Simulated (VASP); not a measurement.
The system is MgCdSeS2.

```xyz
5
Lattice="-2.4531 3.0070 4.6133 2.4531 -3.0070 4.6133 2.4531 3.0070 -4.6133" Properties=species:S:1:pos:R:3 pbc="T T T"
Mg    2.4531    0.0000    0.0000
Cd    0.0000    0.0000    4.6133
Se    0.0000    0.0000    0.0000
S     0.0000    0.0000    7.2204
S     0.0000    0.0000    2.0063
```

The cell was generated, and may not be a known phase.

- Program: VASP 6.6.1
- Task: relaxation of cell and atoms
- Functional: PBE
- Potentials or basis: VASP PAW PBE potentials, release 64 (Mg, Cd, Se, S)
- Cutoff: 600 eV
- k mesh: 4 × 4 × 4
- Occupations: gaussian, width 0.1 eV
- Spin: no spin polarisation

At the start: pressure 11.2 GPa; volume 27.22 Å³/atom.

Task: How do energy, volume and symmetry change on relaxing?

Result: Over 14 steps the energy falls by 486.2 meV/atom and the volume is 29.25 Å³/atom (+7.5 %); space group Immm (No. 71, to 0.1 Å) before and after.

Step by step:
| step | energy change (eV) | largest force (eV/Å) | pressure (GPa) | volume (Å³) |
| --- | --- | --- | --- | --- |
| 1 | 0.0000 | 7.2004 | 11.22 | 136.12 |
| 2 | -0.8636 | 0.3895 | -5.02 | 174.95 |
| 3 | -1.8702 | 0.9407 | -2.24 | 153.09 |
| 4 | -1.8980 | 1.1292 | -1.75 | 151.59 |
| 5 | -1.9091 | 1.4759 | -0.87 | 149.33 |
| 6 | -1.9101 | 1.4236 | -1.00 | 149.64 |
| 7 | -2.2239 | 1.3220 | -0.49 | 147.41 |
| 8 | -2.3791 | 0.5491 | 1.15 | 144.62 |
| 9 | -2.3809 | 0.6866 | 0.89 | 144.93 |
| 10 | -2.4235 | 0.2646 | -0.19 | 147.59 |
| 11 | -2.4280 | 0.0558 | 0.01 | 146.93 |
| 12 | -2.4301 | 0.0557 | -0.18 | 146.84 |
| 13 | -2.4302 | 0.0365 | -0.15 | 146.86 |
| 14 | -2.4309 | 0.0285 | 0.00 | 146.27 |

Final structure:
```
CELL_PARAMETERS angstrom
-2.53452 3.02752 4.76559
2.53452 -3.02752 4.76559
2.53452 3.02752 -4.76559
ATOMIC_POSITIONS crystal
Mg 0.00000 0.50000 0.50000
Cd 0.50000 0.50000 0.00000
Se 0.00000 0.00000 0.00000
S 0.74527 0.74527 0.00000
S 0.25473 0.25473 0.00000
```

Run time: the PBE cell relaxation behind this (5 atoms in its input) needed 7 min of wall time on one MPI rank of Intel Xeon 6975P-C (Granite Rapids). Launch command: `mpirun -np 1 vasp_std > vasp.out`. The host was shared with other jobs, which can slow a run.
